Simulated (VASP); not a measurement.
# AlCu (rocksalt type) (Fm-3m) in VASP: further runs

AlCu (rocksalt type) is run at these levels: LDA; tasks: single point.

Program: VASP 6.6.1. These are calculated values, not measurements. Logs are shortened: lines on timing, memory, paths and dates and some standing lists are left out, and cuts for length are marked.

### Step 1. The cell of the first run

Symmetry: Fm-3m, No. 225, cubic system. Conventional cell: a = 4.828 Å, b = 4.828 Å, c = 4.828 Å, α = 90.00°, β = 90.00°, γ = 90.00°. Cu (site symmetry m-3m) has 6 Al at 2.41 Å within 3.2 Å. Within 3.2 Å of Al (site symmetry m-3m) lie 6 Cu at 2.41 Å.

### Step 2. Single point, LDA (14.06 Å³/atom)

The input, INCAR:

```
SYSTEM = AlCu
PREC = Accurate
ENCUT = 600
EDIFF = 1E-6
ISMEAR = -1
SIGMA = 0.08
LREAL = .False.
LASPH = .True.
NELM = 120
ALGO = Normal
ISIF = 2
LWAVE = .False.
LCHARG = .True.
GGA = CA
LELF = .True.
LVHAR = .True.
NBANDS = 14
GGA_COMPAT = .False.
```

The input, KPOINTS:

```
Automatic mesh
0
Gamma
  14 14 14
  0 0 0
```

The input, POSCAR:

```
AlCu
1.0
    0.0000000000      2.4138286589      2.4138286589
    2.4138286589      0.0000000000      2.4138286589
    2.4138286589      2.4138286589      0.0000000000
Cu Al
1 1
Direct
    0.0000000000      0.0000000000      0.0000000000
    0.5000000000      0.5000000000      0.5000000000
```

Potentials or basis: VASP PAW LDA potentials, release 64 (Cu, Al).

On the command line:

```console
cat potpaw_LDA.64/Cu/POTCAR potpaw_LDA.64/Al/POTCAR > POTCAR
mpirun -np 1 vasp_std > vasp.out
```

OUTCAR:

```text
SYSTEM = AlCu
   PREC = Accurate
   ENCUT = 600
   EDIFF = 1E-6
   ISMEAR = -1
   LREAL = .False.
   LASPH = .True.
   NELM = 120
   ISIF = 2
   GGA = CA

 ion  position               nearest neighbor table
   1  0.000  0.000  0.000-   2 2.41   2 2.41   2 2.41   2 2.41   2 2.41   2 2.41
   2  0.500  0.500  0.500-   1 2.41   1 2.41   1 2.41   1 2.41   1 2.41   1 2.41

  LATTYP: Found a face centered cubic cell.
 ALAT       =     4.8276573178

  Lattice vectors:

 A1 = (   0.0000000000,   2.4138286589,   2.4138286589)
 A2 = (   2.4138286589,   0.0000000000,   2.4138286589)
 A3 = (   2.4138286589,   2.4138286589,   0.0000000000)

Analysis of symmetry for initial positions (statically):
=====================================================================
 Subroutine PRICEL returns:
 Original cell was already a primitive cell.

 Routine SETGRP: Setting up the symmetry group for a
 face centered cubic supercell.

 Subroutine GETGRP returns: Found 48 space group operations
 (whereof 48 operations were pure point group operations)
 out of a pool of 48 trial point group operations.

The static configuration has the point symmetry O_h .

Analysis of symmetry for dynamics (positions and initial velocities):
=====================================================================
 Subroutine PRICEL returns:
 Original cell was already a primitive cell.

 Routine SETGRP: Setting up the symmetry group for a
 face centered cubic supercell.

 Subroutine GETGRP returns: Found 48 space group operations
 (whereof 48 operations were pure point group operations)
 out of a pool of 48 trial point group operations.

The dynamic configuration has the point symmetry O_h .

 Subroutine INISYM returns: Found 48 space group operations
 (whereof 48 operations are pure point group operations),
 and found     1 'primitive' translations

----------------------------------------------------------------------------------------

                                     Primitive cell

  volume of cell :      28.1287

  direct lattice vectors                    reciprocal lattice vectors
     0.000000000  2.413828659  2.413828659    -0.207139806  0.207139806  0.207139806
     2.413828659  0.000000000  2.413828659     0.207139806 -0.207139806  0.207139806
     2.413828659  2.413828659  0.000000000     0.207139806  0.207139806 -0.207139806

  length of vectors
     3.413669227  3.413669227  3.413669227     0.358776668  0.358776668  0.358776668

  position of ions in fractional coordinates (direct lattice)
     0.000000000  0.000000000  0.000000000
     0.500000000  0.500000000  0.500000000

  ion indices of the primitive-cell ions
   primitive index   ion index
                 1           1
                 2           2

----------------------------------------------------------------------------------------

 KPOINTS: Automatic mesh

Automatic generation of k-mesh.
 Grid dimensions read from file:
 generate k-points for:   14   14   14

 Generating k-lattice:

  Cartesian coordinates                     Fractional coordinates (reciprocal lattice)
    -0.014795700  0.014795700  0.014795700     0.071428571  0.000000000  0.000000000
     0.014795700 -0.014795700  0.014795700     0.000000000  0.071428571  0.000000000
     0.014795700  0.014795700 -0.014795700     0.000000000  0.000000000  0.071428571

  Length of vectors
     0.025626905  0.025626905  0.025626905

  Shift w.r.t. Gamma in fractional coordinates (k-lattice)
     0.000000000  0.000000000  0.000000000

 Subroutine IBZKPT returns following result:
 ===========================================

 Found    104 irreducible k-points:

 Following reciprocal coordinates:
            Coordinates               Weight
  0.000000  0.000000  0.000000      1.000000
  0.071429  0.000000  0.000000      8.000000
  0.142857  0.000000  0.000000      8.000000
  0.214286  0.000000  0.000000      8.000000
  0.285714  0.000000  0.000000      8.000000
  0.357143  0.000000  0.000000      8.000000
[... 16 lines left out ...]
  0.214286  0.142857  0.000000     24.000000
  0.285714  0.142857  0.000000     24.000000
 [... further k-points ...]
   k-points           NKPTS =    104   k-points in BZ     NKDIM =    104   number of bands    NBANDS=     14
   number of dos      NEDOS =    301   number of ions     NIONS =      2
   total plane-waves  NPLWV =  21952
   dimension x,y,z NGX =    28 NGY =   28 NGZ =   28
   dimension x,y,z NGXF=    56 NGYF=   56 NGZF=   56
   ions per type =               1   1
   NGX,Y,Z   is equivalent  to a cutoff of  13.64, 13.64, 13.64 a.u.
   NGXF,Y,Z  is equivalent  to a cutoff of  27.27, 27.27, 27.27 a.u.
 SYSTEM =  AlCu
   PREC   = accura    normal or accurate (medium, high low for compatibility)
   ISTART =      0    job   : 0-new  1-cont  2-samecut
   ICHARG =      2    charge: 1-file 2-atom 10-const
   ISPIN  =      1    spin polarized calculation?
   LNONCOLLINEAR =      F non collinear calculations
   LSORBIT =      F    spin-orbit coupling
   LASPH  =      T    aspherical Exc in radial PAW
   ENCUT  =  600.0 eV  44.10 Ry    6.64 a.u.   6.82  6.82  6.82*2*pi/ulx,y,z
   NELM   =    120;   NELMIN=  2; NELMDL= -5     # of ELM steps
   EDIFF  = 0.1E-05   stopping-criterion for ELM
   LREAL  =      F    real-space projection
   EDIFFG = 0.1E-04   stopping-criterion for IOM
   NSW    =      0    number of steps for IOM
   IBRION =     -1    ionic relax: 0-MD 1-quasi-New 2-CG
   NFREE  =      0    steps in history (QN), initial steepest desc. (CG)
   ISIF   =      2    stress and relaxation
   ISYM   =      2    0-nonsym 1-usesym 2-fastsym
   POTIM  = 0.5000    time-step for ionic-motion
   TEBEG  =    0.0;   TEEND  =   0.0 temperature during run
   PSTRESS=    0.0 pullay stress
   NELECT =      14.0000    total number of electrons
   NUPDOWN=      -1.0000    fix difference up-down
   EMIN   =  10.00;   EMAX   =-10.00  energy-range for DOS
   EFERMI =   0.00;   METHOD = LEGACY
   ISMEAR =    -1;   SIGMA  =   0.08  broadening in eV -4-tet -1-fermi 0-gaus
   EFERMI_NEDOS =   21; number of points for ismear=-14 and -15
   IALGO  =     38    algorithm
   IMIX   =      4    mixing-type and parameters
     AMIX     =   0.40;   BMIX     =  1.00
     AMIX_MAG =   1.60;   BMIX_MAG =  1.00
  volume/ion in A,a.u.               =      14.06        94.91
  Fermi-wavevector in a.u.,A,eV,Ry     =   1.297382  2.451696 22.901313  1.683199
  Thomas-Fermi vector in A             =   2.428778
   LORBIT       =      0    0 simple, 1 ext, 2 COOP (PROOUT), +10 PAW based schemes
   GGA     = CA    functional components
   LHFCALC =     F    Hartree Fock is set to
   AEXX    =    0.0000 exact exchange contribution
   IVDW    =     0    specifies the selected vdW correction
   LEPSILON=     F    determine dielectric tensor
   LRPA    =     F    only Hartree local field effects (RPA)
 non-spin polarized calculation
  energy-cutoff  :      600.00
  volume of cell :       28.13
 maximum number of plane-waves:       960
   NGX = 13   NGY = 13   NGZ = 13

 number of electron      13.9999995 magnetization

 Free energy of the ion-electron system (eV)
  ---------------------------------------------------
  ext. energy  EPLUGINS =         0.00000000
  ---------------------------------------------------
  free energy    TOTEN  =        -8.37987631 eV

  energy without entropy =       -8.36317508  energy(sigma->0) =       -8.37152570

 E-fermi :   7.7425     XC(G=0): -11.4615

 val. band max:        7.7277919447   @ k =  -0.2857   0.2857   0.0714
 cond. band min:       7.7603970027   @ k =  -0.4286   0.4286   0.1429
 fundamental gap:      0.0326050580
 Fermi energy:         7.7424837153

 k-point     1 :       0.0000    0.0000    0.0000
  band No.  band energies     occupation
      1      -2.7768      2.00000
      2       3.6455      2.00000
      3       3.6455      2.00000
      4       3.6574      2.00000
      5       3.6574      2.00000
      6       3.6574      2.00000
      7      13.8042      0.00000
      8      13.8042      0.00000
      9      13.8042      0.00000
     10      17.4377      0.00000
     11      17.4377      0.00000
     12      17.4377      0.00000
     13      19.1591      0.00000
     14      21.7600      0.00000

 k-point     2 :       0.0714    0.0000    0.0000
  band No.  band energies     occupation
      1      -2.6772      2.00000
      2       3.6312      2.00000
      3       3.6312      2.00000
      4       3.6390      2.00000
      5       3.6766      2.00000
      6       3.6766      2.00000
      7      12.9916      0.00000
      8      13.7345      0.00000
      9      13.7345      0.00000
     10      17.2089      0.00000
     11      17.6530      0.00000
     12      17.6530      0.00000
     13      20.0872      0.00000
     14      20.3558      0.00000

 k-point     3 :       0.1429    0.0000    0.0000
  band No.  band energies     occupation
      1      -2.3798      2.00000
      2       3.5845      2.00000
      3       3.5867      2.00000
      4       3.5867      2.00000
      5       3.7360      2.00000
      6       3.7360      2.00000
      7      11.3029      0.00000
      8      13.5808      0.00000
      9      13.5808      0.00000
     10      16.9288      0.00000
     11      18.0932      0.00000
     12      18.0932      0.00000
     13      19.1383      0.00000
     14      19.1383      0.00000

 k-point     4 :       0.2143    0.0000    0.0000
  band No.  band energies     occupation
      1      -1.8887      2.00000
      2       3.4936      2.00000
      3       3.5227      2.00000
      4       3.5227      2.00000
      5       3.8247      2.00000
      6       3.8247      2.00000
      7       9.4563      0.00000
      8      13.4372      0.00000
      9      13.4372      0.00000
     10      16.6655      0.00000
     11      17.4496      0.00000
     12      17.4496      0.00000
     13      19.4826      0.00000
     14      19.4826      0.00000

 k-point     5 :       0.2857    0.0000    0.0000
  band No.  band energies     occupation
      1      -1.2126      2.00000
      2       3.3524      2.00000
      3       3.4528      2.00000
      4       3.4528      2.00000
      5       3.9265      2.00000
      6       3.9265      2.00000
      7       7.7059      1.22487
      8      13.3645      0.00000
      9      13.3645      0.00000
     10      16.4215      0.00000
     11      16.4348      0.00000
[... 276 lines left out ...]
 k-point    22 :       0.1429    0.1429    0.0000
  band No.  band energies     occupation
      1      -2.2496      2.00000
      2       3.5127      2.00000
      3       3.5606      2.00000
      4       3.6862      2.00000
      5       3.7336      2.00000
      6       3.7336      2.00000
      7      12.2239      0.00000
      8      12.2239      0.00000
      9      13.2383      0.00000
     10      15.5177      0.00000
     11      16.2648      0.00000
     12      19.3531      0.00000
     13      19.3531      0.00000
     14      22.2069      0.00000

 k-point    23 :       0.2143    0.1429    0.0000
  band No.  band energies     occupation
      1      -1.8918      2.00000
      2       3.4401      2.00000
      3       3.5041      2.00000
      4       3.6609      2.00000
      5       3.7881      2.00000
      6       3.8157      2.00000
      7      10.8699      0.00000
      8      11.7528      0.00000
      9      13.4490      0.00000
     10      14.9176      0.00000
     11      15.4739      0.00000
     12      19.6803      0.00000
     13      19.8655      0.00000
     14      21.6193      0.00000

 k-point    24 :       0.2857    0.1429    0.0000
  band No.  band energies     occupation
      1      -1.3460      2.00000
      2       3.3436      2.00000
      3       3.4351      2.00000
      4       3.6033      2.00000
      5       3.8731      2.00000
      6       3.9237      2.00000
      7       9.1011      0.00000
      8      11.4502      0.00000
      9      13.5615      0.00000
     10      13.7379      0.00000
     11      16.2113      0.00000
     12      19.4131      0.00000
     13      19.6354      0.00000
     14      22.0573      0.00000

 [... further k-points ...]
[... 5 lines left out ...]
  --------------------------------------------------------------------------------------
  -------------------------------------------------------------------------------------
  Total        1.2452787      1.2452787      1.2452787     -0.0000000     -0.0000000      0.0000000
  in kB       70.9296502     70.9296502     70.9296502     -0.0000000     -0.0000000      0.0000000
  external PRESSURE =      70.9296502 kB  Pullay stress =       0.0000000 kB

 VOLUME and BASIS-vectors are now :
 -----------------------------------------------------------------------------
  energy-cutoff  :      600.00
  volume of cell :       28.13
      direct lattice vectors                 reciprocal lattice vectors
     0.000000000  2.413828659  2.413828659    -0.207139806  0.207139806  0.207139806
     2.413828659  0.000000000  2.413828659     0.207139806 -0.207139806  0.207139806
     2.413828659  2.413828659  0.000000000     0.207139806  0.207139806 -0.207139806

 POSITION                                       TOTAL-FORCE (eV/Angst)
 -----------------------------------------------------------------------------------
      0.00000      0.00000      0.00000        -0.000000     -0.000000     -0.000000
      2.41383      2.41383      2.41383         0.000000      0.000000      0.000000
 -----------------------------------------------------------------------------------
    total drift:                               -0.000000     -0.000000      0.000000

  FREE ENERGIE OF THE ION-ELECTRON SYSTEM (eV)
  ---------------------------------------------------
  free  energy   TOTEN  =        -8.3798763067 eV

  energy  without entropy=       -8.3631750848  energy(sigma->0) =       -8.37152570
```

It took 87 s on 1 thread of Intel Xeon (Emerald Rapids), shared host; peak memory 0.18 GiB.

Results:

```yaml
Free_energy: -8.3799 eV
Pressure: 7.1 GPa
Band_gap_on_the_k_mesh: zero (bands 7 and 8 overlap by 7.63 eV)
```

Caveat: the cell stands under pressure.

(Part 1 of 2 ends here.)

The gap in the log of VASP goes by the Fermi energy; the results here count the filled bands.